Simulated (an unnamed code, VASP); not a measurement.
**FeO in VASP and in the unnamed code**

File INCAR:

```
ALGO = Normal
EDIFF = 1E-6
ENCUT = 600
GGA = PE
GGA_COMPAT = F
ISIF = 2
ISMEAR = 0
ISPIN = 2
LASPH = T
LCHARG = F
LMAXMIX = 4
LORBIT = 11
LREAL = F
LWAVE = F
MAGMOM = 3.79 0.35
NBANDS = 18
NELM = 200
PREC = Accurate
SIGMA = 0.15
```

Contents of KPOINTS:

```
k-points
0
Gamma
  20 20 20
```

POSCAR

```
FeO
1.0
    0.0000000000      2.0691840000      2.2416160000
    2.0691840000      0.0000000000      2.2416160000
    2.0691840000      2.0691840000      0.0000000000
Fe O
1 1
Direct
    0.0000000000      0.0000000000      0.0000000000
    0.5000000000      0.5000000000      0.5000000000
```

Input for the unnamed code:

```yaml
crystal:
  lattice:
    - [0.0, 2.069184, 2.241616]
    - [2.069184, 0.0, 2.241616]
    - [2.069184, 2.069184, 0.0]
  atoms:
    - { symbol: Fe, position: [0.0, 0.0, 0.0], spin: 3.79 }
    - { symbol: O, position: [0.5, 0.5, 0.5], spin: 0.35 }
basis:
  ecutwfc: 420
kpoints:
  mp_grid: { grid: [20, 20, 20] }
hamiltonian:
  xc: pbe
scf:
  occupations: { method: gaussian, width: 0.15 }
output:
  forces: true
  stress: true
  eigenvalues: true
  populations: true
magnetization:
  spin_polarized: true
```

Change from the starting cell: strain -0.040 along x and y, +0.040 along z, atoms carried along.

Alike in both runs: task single point; functional PBE; k mesh 20 × 20 × 20; occupations gaussian, width 0.15 eV; collinear spin.

|  | VASP | unnamed code |
| --- | --- | --- |
| version | VASP 6.6.1 | unnamed code |
| potentials or method | VASP PAW PBE potentials, release 64 (Fe, O) | scalar-relativistic, plane waves, PAW |
| plane-wave cutoff (eV) | 600 | 420 |
| valence electrons in the cell | 14 | 22 |

|  | VASP | unnamed code | unnamed code less VASP |
| --- | --- | --- | --- |
| gap on the k mesh at the Fermi level (eV) | none | none | - |
| pressure (GPa) | 9.5 | 9.5 | +0.02 |
| traceless stress, the component that is largest in VASP (GPa) | -6.94 | -6.71 | +0.232 |
| net moment per atom (μB) | 1.96 | 1.96 | +0.004 |
| size of the moment on the site where the two differ most (μB) | 3.55 | 3.34 | -0.210 |

Site moments also hang on the region over which each program counts them. A gap of «none» marks a metal or a gap that the smearing closes. VASP's potentials hold 14 valence electrons a cell and the unnamed code's 22, so a difference there can come from the potentials and not from the codes.

Run times:

- unnamed code: 42 s of wall time on 1 thread of an Arm Neoverse V1, started by `dft run input.yaml --threads 1 --pin off --max-ram 2560MiB --backend cpu --events-out ev --progress --plain --runs-dir out`.

Each time is that of a single run on a host shared with other jobs, which can slow it. A run may also have computed things that aren't shown. The unnamed code was a development build. These times show the scale of the cost.
